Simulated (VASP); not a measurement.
# Ge in VASP: single point with PBE

Aim: the single point of Ge with PBE.

Everything below comes from runs of VASP 6.6.1. Logs are shortened: lines on timing, memory, paths and dates and some standing lists are left out, and cuts for length are marked.

### Step 1. The cell of the first run

The cell holds a wire or tube with vacuum around it, 14 atoms: a = 21.100 Å, b = 10.000 Å, c = 6.936 Å, α = 90.00°, β = 90.00°, γ = 90.00°.

### Step 2. Single point, PBE

The input, INCAR:

```
SYSTEM = Ge
PREC = Accurate ; ENCUT = 520
EDIFF = 1E-7 ; ISMEAR = 0
SIGMA = 0.05 ; LREAL = .FALSE.
LASPH = .TRUE. ; NELM = 80
ALGO = Normal ; ISIF = 2
LWAVE = .FALSE. ; LCHARG = .FALSE.
GGA = PE ; NBANDS = 111
KPAR = 2 ; NCORE = 2
```

The input, KPOINTS:

```
regular mesh
0
G
  1 1 8
  0 0 0
```

The input, POSCAR:

```
Ge
1.0
   21.1000000000      0.0000000000      0.0000000000
    0.0000000000     10.0000000000      0.0000000000
    0.0000000000      0.0000000000      6.9357482722
Ge
14
Direct
    0.7731181507      0.4209063947      0.3717582426
    0.5971672700      0.4662376089      0.3334031220
    0.6940031690      0.4605746465      0.8291627778
    0.4028327300      0.4662376089      0.3334031220
    0.5000000000      0.4717642316      0.8299702275
    0.2268818493      0.4209063947      0.3717582426
    0.3059968310      0.4605746465      0.8291627778
    0.6940031690      0.5394253535      0.1708372222
    0.7731181507      0.5790936053      0.6282417574
    0.5000000000      0.5282357684      0.1700297725
    0.5971672700      0.5337623911      0.6665968780
    0.3059968310      0.5394253535      0.1708372222
    0.4028327300      0.5337623911      0.6665968780
    0.2268818493      0.5790936053      0.6282417574
```

Potentials or basis: VASP PAW PBE potentials, release 64 (Ge_d).

Command:

```console
$ cat potpaw_PBE.64/Ge_d/POTCAR > POTCAR
$ mpirun -np 4 vasp_std > vasp.out
```

OUTCAR:

```text
SYSTEM = Ge
   PREC = Accurate
   ENCUT = 520
   EDIFF = 1E-7
   ISMEAR = 0
   LREAL = .FALSE.
   LASPH = .TRUE.
   NELM = 80
   ISIF = 2
   GGA = PE

 ion  position               nearest neighbor table
   1  0.773  0.421  0.372-   9 2.38   8 2.48
   2  0.597  0.466  0.333-  11 2.41  10 2.42   8 2.45
   3  0.694  0.461  0.829-  11 2.45   9 2.48   8 2.50
   4  0.403  0.466  0.333-  13 2.41  10 2.42  12 2.45
   5  0.500  0.472  0.830-  11 2.42  13 2.42  10 2.43
   6  0.227  0.421  0.372-  14 2.38  12 2.48
   7  0.306  0.461  0.829-  13 2.45  14 2.48  12 2.50
   8  0.694  0.539  0.171-   2 2.45   1 2.48   3 2.50
   9  0.773  0.579  0.628-   1 2.38   3 2.48
  10  0.500  0.528  0.170-   2 2.42   4 2.42   5 2.43
  11  0.597  0.534  0.667-   2 2.41   5 2.42   3 2.45
  12  0.306  0.539  0.171-   4 2.45   6 2.48   7 2.50
  13  0.403  0.534  0.667-   4 2.41   5 2.42   7 2.45
  14  0.227  0.579  0.628-   6 2.38   7 2.48

  LATTYP: Found a simple orthorhombic cell.
 ALAT       =     6.9357482722
 B/A-ratio  =     1.4418054992
 C/A-ratio  =     3.0422096033

  Lattice vectors:

 A1 = (   0.0000000000,   0.0000000000,  -6.9357482722)
 A2 = (   0.0000000000,  10.0000000000,   0.0000000000)
 A3 = (  21.1000000000,   0.0000000000,   0.0000000000)

Analysis of symmetry for initial positions (statically):
=====================================================================
 Subroutine PRICEL returns:
 Original cell was already a primitive cell.

 Routine SETGRP: Setting up the symmetry group for a
 simple orthorhombic supercell.

 Subroutine GETGRP returns: Found  4 space group operations
 (whereof  4 operations were pure point group operations)
 out of a pool of  8 trial point group operations.

The static configuration has the point symmetry C_2h.

Analysis of symmetry for dynamics (positions and initial velocities):
=====================================================================
 Subroutine PRICEL returns:
 Original cell was already a primitive cell.

 Routine SETGRP: Setting up the symmetry group for a
 simple orthorhombic supercell.

 Subroutine GETGRP returns: Found  4 space group operations
 (whereof  4 operations were pure point group operations)
 out of a pool of  8 trial point group operations.

[... 115 lines left out ...]
   NELECT =     196.0000    total number of electrons
   NUPDOWN=      -1.0000    fix difference up-down
   EMIN   =  10.00;   EMAX   =-10.00  energy-range for DOS
   EFERMI =   0.00;   METHOD = LEGACY
   ISMEAR =     0;   SIGMA  =   0.05  broadening in eV -4-tet -1-fermi 0-gaus
   EFERMI_NEDOS =   21; number of points for ismear=-14 and -15
   IALGO  =     38    algorithm
   IMIX   =      4    mixing-type and parameters
     AMIX     =   0.40;   BMIX     =  1.00
     AMIX_MAG =   1.60;   BMIX_MAG =  1.00
  volume/ion in A,a.u.               =     104.53       705.41
  Fermi-wavevector in a.u.,A,eV,Ry     =   0.837597  1.582828  9.545414  0.701568
  Thomas-Fermi vector in A             =   1.951513
   LORBIT       =      0    0 simple, 1 ext, 2 COOP (PROOUT), +10 PAW based schemes
   GGA     = PE    functional components
   LHFCALC =     F    Hartree Fock is set to
   AEXX    =    0.0000 exact exchange contribution
   IVDW    =     0    specifies the selected vdW correction
   LEPSILON=     F    determine dielectric tensor
   LRPA    =     F    only Hartree local field effects (RPA)
 non-spin polarized calculation
 Gauss-broadening in eV      SIGMA  =   0.05
  energy-cutoff  :      520.00
  volume of cell :     1463.44
 maximum number of plane-waves:     39428
 NGX is ok and might be reduce to   160

 number of electron     196.0000078 magnetization

 Free energy of the ion-electron system (eV)
  ---------------------------------------------------
  ext. energy  EPLUGINS =         0.00000000
  ---------------------------------------------------
  free energy    TOTEN  =       -53.17018818 eV

  energy without entropy =      -53.16996911  energy(sigma->0) =      -53.17007865

 E-fermi :  -2.3728     XC(G=0):  -3.3978

 val. band max:       -2.4673009094   @ k =   0.0000   0.0000   0.0000
 cond. band min:      -2.2710134066   @ k =   0.0000   0.0000   0.1250
 fundamental gap:      0.1962875028
 Fermi energy:        -2.3728103237

 k-point     1 :       0.0000    0.0000    0.0000
  band No.  band energies     occupation
      1     -27.0409      2.00000
      2     -27.0272      2.00000
      3     -27.0067      2.00000
      4     -27.0004      2.00000
      5     -26.9962      2.00000
      6     -26.9753      2.00000
[... 554 lines left out ...]
    109      -0.0677      0.00000
    110       0.5398      0.00000
 [bands above 110 left out]

------------------------ aborting loop because EDIFF is reached ----------------------------------------

  FORCE on cell =-STRESS in cart. coord.  units (eV):
  Direction    XX          YY          ZZ          XY          YZ          ZX
  --------------------------------------------------------------------------------------
  -------------------------------------------------------------------------------------
  Total       -0.0303330     -0.0426668     -0.0226786      0.0000000     -0.0124757      0.0000000
  in kB       -0.0332085     -0.0467116     -0.0248285      0.0000000     -0.0136584      0.0000000
  external PRESSURE =      -0.0349162 kB  Pullay stress =       0.0000000 kB

 VOLUME and BASIS-vectors are now :
 -----------------------------------------------------------------------------
  energy-cutoff  :      520.00
  volume of cell :     1463.44
      direct lattice vectors                 reciprocal lattice vectors
    21.100000000  0.000000000  0.000000000     0.047393365  0.000000000  0.000000000
     0.000000000 10.000000000  0.000000000     0.000000000  0.100000000  0.000000000
     0.000000000  0.000000000  6.935748272     0.000000000  0.000000000  0.144180550

 POSITION                                       TOTAL-FORCE (eV/Angst)
 -----------------------------------------------------------------------------------
     16.31279      4.20906      2.57842         0.007136      0.008589      0.009392
     12.60023      4.66238      2.31240        -0.014980      0.003384     -0.002860
     14.64347      4.60575      5.75086         0.001661      0.004132      0.000302
      8.49977      4.66238      2.31240         0.014980      0.003384     -0.002860
     10.55000      4.71764      5.75646         0.000000      0.014254     -0.010037
      4.78721      4.20906      2.57842        -0.007136      0.008589      0.009392
      6.45653      4.60575      5.75086        -0.001661      0.004132      0.000302
     14.64347      5.39425      1.18488         0.001661     -0.004132     -0.000302
     16.31279      5.79094      4.35733         0.007136     -0.008589     -0.009392
     10.55000      5.28236      1.17928         0.000000     -0.014254      0.010037
     12.60023      5.33762      4.62335        -0.014980     -0.003384      0.002860
      6.45653      5.39425      1.18488        -0.001661     -0.004132     -0.000302
      8.49977      5.33762      4.62335         0.014980     -0.003384      0.002860
      4.78721      5.79094      4.35733        -0.007136     -0.008589     -0.009392
 -----------------------------------------------------------------------------------
    total drift:                               -0.000000      0.000000      0.000000

  FREE ENERGIE OF THE ION-ELECTRON SYSTEM (eV)
  ---------------------------------------------------
  free  energy   TOTEN  =       -53.1701881774 eV

  energy  without entropy=      -53.1699691127  energy(sigma->0) =      -53.17007865
```

stdout:

```text
POSCAR found type information on POSCAR Ge
 POSCAR found :  1 types and      14 ions
 scaLAPACK will be used
 LDA part: xc-table for (Slater+PW92), standard interpolation
 POSCAR, INCAR and KPOINTS ok, starting setup
 FFT: planning ... GRIDC
 FFT: planning ... GRID_SOFT
 FFT: planning ... GRID
 WAVECAR not read
 entering main loop
```

It took 14 min on 4 MPI ranks of Oxide Virtual Turin-like, shared host; peak memory 0.84 GiB.

Results:

```
Free energy            : -53.1702 eV
Largest force          : 0.017 eV/Å
Band gap on the k mesh : 0.20 eV (least direct gap 0.23 eV)
```

Forces in eV/Å, atoms in the order of the input:
```
Ge   0.007  0.009  0.009
Ge  -0.015  0.003 -0.003
Ge   0.002  0.004  0.000
Ge   0.015  0.003 -0.003
Ge   0.000  0.014 -0.010
Ge  -0.007  0.009  0.009
Ge  -0.002  0.004  0.000
Ge   0.002 -0.004  0.000
Ge   0.007 -0.009 -0.009
Ge   0.000 -0.014  0.010
Ge  -0.015 -0.003  0.003
Ge  -0.002 -0.004  0.000
Ge   0.015 -0.003  0.003
Ge  -0.007 -0.009 -0.009
```

Levels at points of the mesh, in eV from the valence-band top:
```tsv
k point	band 96	band 97	band 98	band 99	band 100	band 101
(0.00, 0.00, 0.00)	-0.77	-0.22	0.00	0.32	0.38	0.61
(0.00, 0.00, 0.50)	-1.13	-0.67	-0.46	0.40	0.63	0.81
```
